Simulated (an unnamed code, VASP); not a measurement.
**TiAl3: VASP beside the unnamed code**

```
Ti Al
1.0
    -1.91111    1.91111    4.28067
     1.91111   -1.91111    4.28067
     1.91111    1.91111   -4.28067
Ti Al
1 3
Direct
  0.00000 0.00000 0.00000
  0.50000 0.50000 0.00000
  0.75000 0.25000 0.50000
  0.25000 0.75000 0.50000
```

Alike in both runs: task single point; functional PBE; k mesh 16 × 16 × 16; occupations gaussian, width 0.1 eV; no spin polarisation.

|  | VASP | unnamed code |
| --- | --- | --- |
| version | VASP 6.6.1 | unnamed code |
| potentials or method | VASP PAW PBE potentials, release 64 (Ti_sv, Al) | scalar-relativistic, plane waves, PAW |
| plane-wave cutoff (eV) | 520 | 420 |
| valence electrons in the cell | 21 | 21 |

VASP gave:

| Quantity | Value |
| --- | --- |
| gap on the k mesh at the Fermi level (eV) | none |
| pressure (GPa) | 2.1 |
| traceless stress, the component that is largest in VASP (GPa) | 0.05 |

Task: Which values does the unnamed code return?

Result: gap on the k mesh at the Fermi level (eV): none; pressure (GPa): 2.1; traceless stress, the component that is largest in VASP (GPa): 0.06.

A gap of «none» marks a metal or a gap that the smearing closes.

Time and hardware:

|  | VASP | unnamed code |
| --- | --- | --- |
| wall time | not given | 16 s |
| run on | 1 core | 1 thread |
| processor | Intel Xeon 6975P-C (Granite Rapids) | not recorded |
| launch command | `mpirun -np 1 vasp_std > vasp.out` | `dft run input.yaml --threads 1 --pin off --max-ram 2560MiB --backend cpu --events-out ev --progress --plain --runs-dir out` |

Each run was timed once on a host shared with other jobs, which can slow it. A run may also have computed things that aren't shown. The unnamed code was a development build.
